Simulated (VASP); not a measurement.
A run of VASP 6.6.1 is set up as follows.

INCAR

```
SYSTEM = RaB
PREC = Accurate
ENCUT = 500
EDIFF = 1E-6
ISMEAR = 0
SIGMA = 0.05
LREAL = .FALSE.
LASPH = .TRUE.
NELM = 120
ALGO = Normal
ISIF = 2
LWAVE = .FALSE.
LCHARG = .FALSE.
GGA = PE
NBANDS = 14
GGA_COMPAT = .FALSE.
```

Contents of KPOINTS:

```
Automatic mesh
0
G
  6 6 4
  0 0 0
```

Contents of POSCAR:

```
RaB
1.0
    4.5039545077      0.0000000000      0.0000000000
   -2.2519772538      3.9005390211      0.0000000000
    0.0000000000      0.0000000000      4.0773335034
Ra B
1 1
Direct
    0.0000000000      0.0000000000      0.0000000000
    0.6666666667      0.3333333333      0.5000000000
```

Potentials or basis: VASP PAW PBE potentials, release 64 (Ra_sv, B).

Launch:

```console
$ cat potpaw_PBE.64/Ra_sv/POTCAR potpaw_PBE.64/B/POTCAR > POTCAR
$ mpirun -np 1 vasp_std > vasp.out
```

Question: Predict the pressure.

Answer: -2.6 GPa.

Question: Predict the band gap on the k mesh.

Answer: Zero (an odd number of electrons rules out a gap without spin polarisation).

Stress tensor (GPa, compression positive):
```
-2.49  0.00  0.00
 0.00 -2.49  0.00
 0.00  0.00 -2.76
```

Caveat: the k points lie up to 0.39 Å⁻¹ apart, too coarse for converged energies and pressures of a metal; spin-orbit coupling is left out, which moves the levels of the heavy elements; an odd number of electrons without spin polarisation forces a metal; a magnetic or distorted state may lie lower.

Timing: the PBE single point behind this (2 atoms in its input) needed 37 s of wall time on one MPI rank of Intel Xeon 8259CL. The host was shared with other jobs.
